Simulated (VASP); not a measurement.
Runs of VASP 6.6.1 on TiTe. The structure is that of space group Fm-3m (No. 225), or close to it. The cells are those of the table. 

```tsv
level	U	cell	cutoff (eV)	gap on the mesh (eV)	pressure (GPa)
PBE	-	a = 4.313 Å, angles 60.0°, 2 atoms	500	none	-10.6
r2SCAN	-	a = 4.313 Å, angles 60.0°, 2 atoms	550	none	-11.3
r2SCAN+U	Ti d U = 6.0 eV	a = 4.313 Å, angles 60.0°, 2 atoms	550	none	-8.7
PBE	-	a = 4.342 Å, angles 60.0°, 2 atoms	500	none	(a)
PBE	-	a = 4.284 Å, angles 60.0°, 2 atoms	500	none	(b)
```

Alike in all rows: task single point; potentials or basis VASP PAW PBE potentials, release 64 (Ti_sv, Te); no spin polarisation; k mesh 8 × 8 × 8; smearing fermi-dirac 0.05 eV.

Q: Estimate the missing entries.

A: (a) -11.0; (b) -10.2.

Caveats: the cell stands under tension; spin-orbit coupling is left out, which moves the levels of the heavy elements; the PAW data sets were made with another functional, which shifts forces and pressure a little (at least some runs); U without spin polarisation on a metal has little footing (at least some runs); the U is typed as a test and isn't derived for this compound (at least some runs).

A k mesh can miss the band edges, and the runs leave out spin-orbit coupling on Te.

A gap of «none» marks levels without a gap at the run's occupations.

Wall times with 2 atoms in the input: PBE single point (3 runs), 16 to 34 s each on one MPI rank of Intel Xeon 8481C; r2SCAN+U single point, 3 min on one MPI rank of Intel Xeon 8481C; r2SCAN single point, 3.3 min on one MPI rank of Intel Xeon (Emerald Rapids). Launch command: `mpirun -np 1 vasp_std > vasp.out`. The times give a sense of scale, and aren't a controlled comparison. The hosts were shared with other jobs.
